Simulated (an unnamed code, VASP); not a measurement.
Li2S: VASP beside the unnamed code

```
CELL_PARAMETERS angstrom
0.00000 2.84450 2.84450
2.84450 0.00000 2.84450
2.84450 2.84450 0.00000
ATOMIC_POSITIONS crystal
S 0.00000 0.00000 0.00000
Li 0.75000 0.75000 0.75000
Li 0.25000 0.25000 0.25000
```

Alike in both runs: task single point; functional PBEsol; k mesh 8 × 8 × 8; occupations fermi-dirac, width 0.05 eV; no spin polarisation.

|  | VASP | unnamed code |
| --- | --- | --- |
| version | VASP 6.6.1 | unnamed code |
| potentials or method | VASP PAW PBE potentials, release 64 (S, Li_sv), cutoff 750 eV | all-electron LAPW, scalar-relativistic |

|  | VASP | unnamed code | unnamed code less VASP |
| --- | --- | --- | --- |
| gap on the k mesh at the Fermi level (eV) | 3.22 | 3.22 | +0.001 |
| least direct gap on the mesh (eV) | 4.12 | 4.12 | -0.003 |
| pressure (GPa) | -0.8 | -0.8 | +0.04 |

VASP's potentials were made for PBE, not for PBEsol. The unnamed code ran all-electron here, and VASP with PAW potentials.

Time and hardware:

|  | VASP | unnamed code |
| --- | --- | --- |
| wall time | not given | 2.7 s |
| run on | 1 core | 2 threads |
| processor | Intel Xeon 6975P-C (Granite Rapids) | Arm Neoverse N1 |
| launch command | `mpirun -np 1 vasp_std > vasp.out` | `dft run input.yaml --threads 2 --pin off --max-ram 8192MiB --backend cpu --events-out ev --progress --plain --runs-dir out` |

Each run was timed once on a shared host, so it is rough. A run may also have computed things that aren't shown. The unnamed code was a development build. These times show the scale of the cost.
